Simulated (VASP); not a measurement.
**ZnAu: single point with PBEsol**

ZnAu:

```xyz
2
Lattice="3.1470 -0.0157 0.0000 -0.0157 3.1470 0.0000 0.0000 0.0000 3.1470" Properties=species:S:1:pos:R:3 pbc="T T T"
Au    0.0000    0.0000    0.0000
Zn    1.5656    1.5656    1.5735
```

| Quantity | Value |
| --- | --- |
| Program | VASP 6.6.1 |
| Task | single point |
| Functional | PBEsol |
| Potentials or basis | VASP PAW PBE potentials, release 64 (Au, Zn) |
| Cutoff | 500 eV |
| k mesh | 7 × 7 × 7 |
| Occupations | fermi-dirac, width 0.05 eV |
| Spin | no spin polarisation |

| Property | Result |
| --- | --- |
| Pressure | -2.6 GPa |
| Band gap on the k mesh | zero (an odd number of electrons rules out a gap without spin polarisation) |

Stress tensor (GPa, compression positive):
```
-2.58  0.16  0.00
 0.16 -2.58  0.00
 0.00  0.00 -2.62
```

Levels at points of the mesh, in eV from the Fermi level:
```tsv
k point	band 9	band 10	band 11	band 12	band 13	band 14
(0.00, 0.00, 0.00)	-3.91	-3.91	-3.90	4.75	4.78	4.81
```

It took 12 s on 1 thread of Intel(R) Xeon(R) Platinum 8488C (Sapphire Rapids), on a shared host, peak memory 0.16 GiB.

Caveat: the PAW data sets were made with another functional, which shifts forces and pressure a little; spin-orbit coupling is left out, which moves the levels of the heavy elements.
